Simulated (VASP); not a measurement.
Runs of VASP 6.6.1 on Ca. The structure is that of space group Im-3m (No. 229), or close to it. The cells are those of the table. This isn't the form of Ca at room conditions, which is fcc.

| task | cell | gap on the mesh (eV) | pressure (GPa) |
| --- | --- | --- | --- |
| single point | a = 3.868 Å, angles 109.5°, 1 atom | none | -0.8 |
| electric field gradients | a = 3.717 Å, angles 109.5°, 1 atom | none | 1.2 |
| single point | a = 3.717 Å, angles 109.5°, 1 atom | none | 1.2 |
| electric field gradients | a = 3.794 Å, angles 109.5°, 1 atom | none | 0.1 |
| single point | a = 3.794 Å, angles 109.5°, 1 atom | none | 0.1 |
| single point | a = 3.756 Å, angles 109.5°, 1 atom | none | 0.6 |
| electric field gradients | a = 3.756 Å, angles 109.5°, 1 atom | none | 0.6 |
| electric field gradients | a = 3.868 Å, angles 109.5°, 1 atom | none | (a) |
| electric field gradients | a = 3.831 Å, angles 109.5°, 1 atom | none | -0.4 |
| single point | a = 3.831 Å, angles 109.5°, 1 atom | none | -0.4 |

Alike in all rows: level PBE; potentials or basis VASP PAW PBE potentials, release 64 (Ca_sv); no spin polarisation; k mesh 13 × 13 × 13; cutoff (eV) 520; smearing fermi-dirac 0.08 eV.

Task: Estimate the missing entries.

Result: (a) -0.9.

A gap of «none» marks levels without a gap at the run's occupations.

Time and hardware: 10 timed runs behind this needed 21 to 67 s of wall time each (median 48 s), on one MPI rank of Intel Xeon 8259CL. Launch command: `mpirun -np 1 vasp_std > vasp.out`. The hosts were shared with other jobs.
